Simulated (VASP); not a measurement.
Write the native input for VASP 6.6.1 that does the following.

| Property | Result |
| --- | --- |
| Task | single point |
| Functional | PBE |
| Potentials or basis | VASP PAW PBE potentials, release 64 (Pt_sv_GW, Fe_sv) |
| Cutoff | 690 eV |
| k mesh | 8 × 8 × 6 |
| Occupations | fermi-dirac, width 0.05 eV |
| Spin | collinear spin, ferromagnetic start |
| Starting moments | [0.0, 1.5] μB |
| Fixed moment | 1.5 μB |
| Dipole correction | no |
| Further INCAR settings | ALGO = Normal; EDIFF = 1e-06; NBANDS = 28 |

The structure of FePt lies in POSCAR:

```
FePt
1.0
    2.7235000000      0.0000000000      0.0000000000
    0.0000000000      2.7235000000      0.0000000000
    0.0000000000      0.0000000000      3.7200000000
Pt Fe
1 1
Direct
    0.5000000000      0.5000000000      0.5000000000
    0.0000000000      0.0000000000      0.0000000000
```

These files were run (other wordings do the same):

INCAR

```
SYSTEM = FePt
ALGO = Normal
EDIFF = 1E-6
ENCUT = 690
GGA = PE
GGA_COMPAT = .FALSE.
ISIF = 2
ISMEAR = -1
ISPIN = 2
LASPH = .TRUE.
LCHARG = .FALSE.
LMAXMIX = 4
LORBIT = 11
LREAL = .FALSE.
LWAVE = .FALSE.
MAGMOM = 0 1.5
NBANDS = 28
NELM = 200
NUPDOWN = 1.5
PREC = Accurate
SIGMA = 0.05
```

KPOINTS

```
k-points
0
G
  8 8 6
  0 0 0
```

Potentials or basis: VASP PAW PBE potentials, release 64 (Pt_sv_GW, Fe_sv).

Run with:

```bash
$ cat potpaw_PBE.64/Pt_sv_GW/POTCAR potpaw_PBE.64/Fe_sv/POTCAR > POTCAR
$ mpirun -np 1 vasp_std > vasp.out
```

It gave:

| Quantity | Value |
| --- | --- |
| Pressure | -9.0 GPa |
| Net moment | 1.50 μB per cell |
| Site moments | Pt -0.03; Fe +1.50 μB |
| Valence electrons inside the program's atomic spheres | Pt 17.99; Fe 13.70 |

Caveat: the stress differs along the axes, from -11 to -5 GPa; the total moment is fixed, so each spin has its own Fermi level and the state may be an excited one.

It took 3.3 min on 1 thread of Intel(R) Xeon(R) Platinum 8259CL CPU @ 2.50GHz (Skylake/Cascade Lake), with other jobs on the host, peak memory 0.25 GiB.
